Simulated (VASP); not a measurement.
The system is In.

```xyz
2
Lattice="3.3355 0.0000 0.0000 -1.6677 2.8886 0.0000 0.0000 0.0000 5.5091" Properties=species:S:1:pos:R:3 pbc="T T T"
In    1.6677    0.9629    4.1319
In    0.0000    1.9257    1.3773
```

This isn't the form of In at room conditions, which is tetragonal.

| Property | Result |
| --- | --- |
| Program | VASP 6.6.1 |
| Task | relaxation of cell and atoms |
| Functional | RPBE |
| Potentials or basis | VASP PAW PBE potentials, release 64 (In_d) |
| Cutoff | 600 eV |
| k mesh | 7 × 7 × 4 |
| Occupations | methfessel-paxton, width 0.2 eV |
| Spin | non-collinear spin, zero start, spin-orbit coupling |
| Starting moments | [[0.0, 0.0, 0.0], [0.0, 0.0, 0.0]] μB |

At the start: pressure 2.8 GPa; volume 26.54 Å³/atom.

Task: Where does the relaxation end?

Result: Over 8 steps the energy falls by 17.5 meV/atom and the volume is 28.66 Å³/atom (+8.0 %); space group P6_3/mmc (No. 194, to 0.1 Å) before and after; moment 0.00 μB per cell.

Step by step:
```
step  energy change (eV)  largest force (eV/Å)  pressure (GPa)  volume (Å³)
   1              0.0000                0.0000            2.79        53.08
   2             -0.0341                0.0000            0.39        56.71
   3             -0.0343                0.0000           -0.08        57.43
   4             -0.0345                0.0000            0.04        57.20
   5             -0.0345                0.0000            0.09        57.12
   6             -0.0350                0.0000            0.03        57.28
   7             -0.0350                0.0000            0.02        57.28
   8             -0.0350                0.0000            0.00        57.32
```

Final structure:
```xyz
2
Lattice="3.4268 0.0000 0.0000 -1.7134 2.9677 0.0000 0.0000 0.0000 5.6360" Properties=species:S:1:pos:R:3 pbc="T T T"
In    1.7134    0.9892    4.2270
In    0.0000    1.9785    1.4090
```

Caveat: the PAW data sets were made with another functional, which shifts forces and pressure a little.

The RPBE cell relaxation with spin-orbit coupling behind this (2 atoms in its input) took 4.7 min (wall time) on one MPI rank of Intel Xeon 6975P-C (Granite Rapids). Command: `mpirun -np 1 vasp_ncl > vasp.out`. The host was shared with other jobs.
